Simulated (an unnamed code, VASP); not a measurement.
**Two plane-wave programs on SiO2**

File INCAR:

```
PREC     = Accurate       # precision mode
ENCUT    = 600            # plane-wave cutoff, eV
EDIFF    = 1E-6           # SCF threshold, eV
ISMEAR   = 0              # smearing method
SIGMA    = 0.05           # smearing width, eV
LREAL    = False          # projectors in reciprocal space
LASPH    = True           # aspherical terms in the spheres
NELM     = 120            # most SCF steps
ALGO     = Normal         # electronic algorithm
ISIF     = 2              # what is computed and relaxed
LWAVE    = False          # write WAVECAR
LCHARG   = False          # write CHGCAR
GGA      = PE             # functional
NBANDS   = 34             # bands
GGA_COMPAT= False
```

KPOINTS

```
regular mesh
0
Gamma
  6 6 4
```

The input POSCAR:

```
SiO2
1.0
    5.0216032327      0.0000000000      0.0000000000
   -2.5108016163      4.3488359672      0.0000000000
    0.0000000000      0.0000000000      5.5097042161
Si O
3 6
Direct
    0.4678315901     -0.0134392452      0.3362290739
   -0.0023189957      0.4859892842      0.6781569524
    0.5374327433      0.5263124938     -0.0143860263
    0.4124932653      0.2323997425      0.1731376647
    0.7040818620      0.1539532820      0.5774860070
    0.8575662601      0.6187823368      0.8655320398
    0.2732476749      0.4586437914      0.7927741406
    0.1205603980      0.7087416126      0.4291020704
    0.6268802284      0.8294759700      0.1619680774
```

Input for the unnamed code:

```yaml
crystal:
  lattice:
    - [5.0216032327, 0.0, 0.0]
    - [-2.5108016163, 4.3488359672, 0.0]
    - [0.0, 0.0, 5.5097042161]
  atoms:
    - { symbol: Si, position: [0.4678315901, -0.0134392452, 0.3362290739] }
    - { symbol: Si, position: [-0.0023189957, 0.4859892842, 0.6781569524] }
    - { symbol: Si, position: [0.5374327433, 0.5263124938, -0.0143860263] }
    - { symbol: O, position: [0.4124932653, 0.2323997425, 0.1731376647] }
    - { symbol: O, position: [0.704081862, 0.153953282, 0.577486007] }
    - { symbol: O, position: [0.8575662601, 0.6187823368, 0.8655320398] }
    - { symbol: O, position: [0.2732476749, 0.4586437914, 0.7927741406] }
    - { symbol: O, position: [0.120560398, 0.7087416126, 0.4291020704] }
    - { symbol: O, position: [0.6268802284, 0.82947597, 0.1619680774] }
basis:
  ecutwfc: 520.0
kpoints:
  mp_grid: { grid: [6, 6, 4] }
hamiltonian:
  xc: pbe
  pseudopotentials: { kind: paw, paw: { folder: soft_1 } }
scf:
  occupations: { method: gaussian, width: 0.05 }
output:
  forces: true
  stress: true
  eigenvalues: true
```

Change from the starting cell: mode 4 frozen in at -0.295 Å and mode 17 at +0.076 Å (largest displacements).

Alike in both runs: task single point; functional PBE; k mesh 6 × 6 × 4; occupations gaussian, width 0.05 eV; no spin polarisation.

```csv
,VASP,unnamed code
version,VASP 6.6.1,unnamed code
potentials or method,"VASP PAW PBE potentials, release 64 (Si, O)","scalar-relativistic, plane waves, PAW"
plane-wave cutoff (eV),600,520
valence electrons in the cell,48,48
```

VASP gave:

| Quantity | Value |
| --- | --- |
| gap on the k mesh at the Fermi level (eV) | 5.13 |
| least direct gap on the mesh (eV) | 5.41 |
| pressure (GPa) | -2.9 |
| traceless stress, the component that is largest in VASP (GPa) | 5.33 |
| rms of the force components (eV/Å) | 1.109 |

Estimate the unnamed code's values.

gap on the k mesh at the Fermi level (eV): 5.14; least direct gap on the mesh (eV): 5.41; pressure (GPa): -2.8; traceless stress, the component that is largest in VASP (GPa): 5.34; rms of the force components (eV/Å): 1.110.

Atom by atom the forces differ by 0.009 eV/Å (rms over components). With one functional, cell and mesh, what is left measures potentials, basis and numerics.

Run times:

|  | unnamed code | VASP |
| --- | --- | --- |
| wall time | 35 s | not given |
| run on | 2 threads | 1 core |
| processor | Arm Neoverse N1 | virtual AMD Turin |
| launch command | `dft run input.yaml --threads 2 --pin off --max-ram 4096MiB --backend cpu --events-out ev --progress --plain --runs-dir out` | `mpirun -np 1 vasp_std > vasp.out` |

Each time is that of a single run on a shared host, so it is rough. A run may also have computed things that aren't shown. The unnamed code was a development build. These times show the scale of the cost.
